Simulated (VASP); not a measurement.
Runs of VASP 6.6.1 on Al3B2W. The structure is that of space group P6/mmm (No. 191), or close to it. The cells are those of the table. 

```csv
cell,k mesh,gap on the mesh (eV),pressure (GPa)
"a = 4.978, b = 4.978, c = 3.288 Å, angles 90.0, 90.0, 120.0°, 6 atoms",4 × 4 × 4,none,(a)
"a = 4.972, b = 4.972, c = 3.286 Å, angles 90.0, 90.0, 120.0°, 6 atoms",4 × 4 × 4,none,0.5
"a = 4.496, b = 4.496, c = 5.092 Å, angles 90.0, 90.0, 120.0°, 6 atoms",4 × 4 × 3,none,0.1
"a = 4.987, b = 4.987, c = 3.280 Å, angles 90.0, 90.0, 120.0°, 6 atoms",4 × 4 × 5,none,(b)
"a = 4.984, b = 4.984, c = 3.275 Å, angles 90.0, 90.0, 120.0°, 6 atoms",4 × 4 × 5,none,0.4
```

Alike in all rows: task single point; level PBE; potentials or basis VASP PAW PBE potentials, release 64 (Al, B, W_sv); no spin polarisation; cutoff (eV) 500; smearing gaussian 0.2 eV.

Fill in the values left out.

(a) 0.0; (b) -0.1.

Caveats: all runs use coarse meshes; spin-orbit coupling is left out, which moves the levels of the heavy elements.

A k mesh can miss the band edges, and the runs leave out spin-orbit coupling on W.

A gap of «none» marks levels without a gap at the run's occupations.

Cost: 5 timed runs behind this (PBE single point; inputs of 6 atoms) took 7.9 to 9.7 s of wall time each (median 8.5 s), on one MPI rank of Intel Xeon 6975P-C (Granite Rapids). Launch command: `mpirun -np 1 vasp_std > vasp.out`. The hosts were shared with other jobs.
